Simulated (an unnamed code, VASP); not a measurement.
## TiAl2 in VASP and in the unnamed code

```
Ti Al
1.0
     1.95033   -6.02628    0.00000
     1.95033    6.02628    0.00000
     0.00000    0.00000    3.77380
Ti Al
2 4
Direct
  0.65622 0.34378 0.00000
  0.34378 0.65622 0.00000
  0.00000 0.00000 0.00000
  0.82710 0.17290 0.50000
  0.17290 0.82710 0.50000
  0.50000 0.50000 0.50000
```

Change from the starting cell: strain +0.000 along x and y, -0.050 along z, atoms carried along.

Alike in both runs: task single point; functional PBEsol; k mesh 14 × 14 × 12; occupations gaussian, width 0.15 eV; no spin polarisation.

```csv
,VASP,unnamed code
version,VASP 6.6.1,unnamed code
potentials or method,"VASP PAW PBE potentials, release 64 (Ti_sv, Al)","scalar-relativistic, plane waves, PAW"
plane-wave cutoff (eV),520,420
valence electrons in the cell,36,36
```

```csv
,VASP,unnamed code,unnamed code less VASP
gap on the k mesh at the Fermi level (eV),none,none,-
pressure (GPa),6.6,6.5,-0.10
"traceless stress, the component that is largest in VASP (GPa)",4.49,4.50,+0.011
rms of the force components (eV/Å),0.023,0.025,+0.0017
```

VASP's potentials were made for PBE, not for PBEsol. Atom by atom the forces differ by 0.002 eV/Å (rms over components). A gap of «none» marks a metal or a gap that the smearing closes. With one functional, cell and mesh, what is left measures potentials, basis and numerics.

Time and hardware:

- unnamed code: 40 s of wall time on 2 threads of an Arm Neoverse N1, started by `dft run input.yaml --threads 2 --pin off --max-ram 5120MiB --backend cpu --events-out ev --progress --plain --runs-dir out`.

Each run was timed once on a shared host, so it is rough. A time includes anything else that the run computed. The unnamed code was a development build.
